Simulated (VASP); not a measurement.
Wanted: the native input for a VASP 6.6.1 run.

* Task: single point
* Functional: PBE
* Potentials or basis: VASP PAW PBE potentials, release 64 (Si, C, H)
* Cutoff: 520 eV
* k mesh: 1 × 1 × 1
* Occupations: fermi-dirac, width 0.01 eV
* Spin: collinear spin
* Fixed moment: 1 μB
* Dipole correction: no
* Further INCAR settings: LREAL = Auto; ALGO = Normal; EDIFF = 1e-06; NBANDS = 90

The structure of Si16HC16 (a cell with a defect) lies in POSCAR:

```
Si16HC16
1.0
    6.1882622200      0.0000000600      0.0000000000
   -3.0941311600      5.3591922600      0.0000000000
    0.0000000000      0.0000000000     10.1293014700
Si C H
16 16 1
Direct
    0.3024724338      0.1965581623      0.9253498899
    0.1660198632      0.3329753634      0.4377500278
   -0.0036729689     -0.0020439647      0.6864405231
   -0.0001665705     -0.0028110579      0.1901995913
    0.3263088642      0.6565761797      0.9351244040
    0.1668815614      0.8325493421      0.4380761115
   -0.0012084402      0.5001865710      0.6878604631
   -0.0019750437      0.5009670991      0.1878737646
    0.8424362670      0.1727032554      0.9351047580
    0.6664176686      0.3320703706      0.4380738408
    0.4994846123     -0.0005023201      0.6868730307
    0.5016118148     -0.0026548833      0.1912897948
    0.8335619586      0.6654902039      0.9390277334
    0.6665434580      0.8324187198      0.4386584814
    0.5010599148      0.5026539149      0.6864474338
    0.5018318404      0.4991569326      0.1902088713
    0.3323444055      0.1666465648      0.7445340651
    0.1657556110      0.3332642129      0.2473429197
   -0.0001268020     -0.0008363201      0.4987928353
   -0.0044934595     -0.0098669720      0.0030768163
    0.3331725793      0.6686414307      0.7469790511
    0.1679338237      0.8333313629      0.2495881880
   -0.0004131908      0.4994054832      0.4990754807
   -0.0040408978      0.5030633106     -0.0006952108
    0.8303056323      0.1657941919      0.7469700672
    0.6656594212      0.3310276762      0.2495836468
    0.4997147070     -0.0007534774      0.4981022645
    0.5172438221     -0.0183122803      0.0062140514
    0.8324541398      0.6665601413      0.7490707057
    0.6682491403      0.8307462662      0.2516905048
    0.4998274241      0.4991030066      0.4987911570
    0.5088468573      0.5034889287      0.0030655618
    0.1616106165      0.3373777059      0.8757529852
```

These files were run (other wordings do the same):

INCAR

```
SYSTEM = Si16HC16
  PREC = Accurate
  ENCUT = 520
  EDIFF = 1E-6
  ISMEAR = -1
  SIGMA = 0.01
  LREAL = Auto
  LASPH = .TRUE.
  NELM = 200
  ALGO = Normal
  ISIF = 2
  LWAVE = .FALSE.
  LCHARG = .FALSE.
  ISPIN = 2
  MAGMOM = 0 0.01 0.02 0.01 0 0.01 0.01 0 0 0.01 0.01 0 0 0.01 0.03 0 0.01 0 0.02 0.01 0.02 0 0 0 0.01 0.02 0 0 0 0 0 0 0
  LORBIT = 11
  NUPDOWN = 1.0
  GGA = PE
  NBANDS = 90
  GGA_COMPAT = .FALSE.
```

KPOINTS

```
Automatic mesh
0
G
  1 1 1
  0 0 0
```

Potentials or basis: VASP PAW PBE potentials, release 64 (Si, C, H).

The run is started by

```sh
$ cat potpaw_PBE.64/Si/POTCAR potpaw_PBE.64/C/POTCAR potpaw_PBE.64/H/POTCAR > POTCAR
$ mpirun -np 1 vasp_gam > vasp.out
```

It gave:

The pressure is 6.1 GPa and the largest force is 0.025 eV/Å. The net moment is 1.00 μB per cell and the site moments are Si +0.00, -0.00, -0.01 (each value once); C +0.01, +0.00, +0.08, -0.00, +0.02, +0.29, +0.03 (each value once); H -0.00 μB. The valence electrons inside the program's atomic spheres are Si 1.66, 1.65, 1.63, 1.64, 1.67, 1.68 (each value once); C 2.58, 2.56, 2.57, 2.47 (each value once); H 0.66.

Caveat: the k points lie up to 1.17 Å⁻¹ apart, too coarse for converged energies, forces and pressures; the total moment is fixed, so each spin has its own Fermi level and the state may be an excited one.

Wall time 2.8 min on 1 thread of Intel Xeon 8481C, on a shared host, peak memory 0.55 GiB.
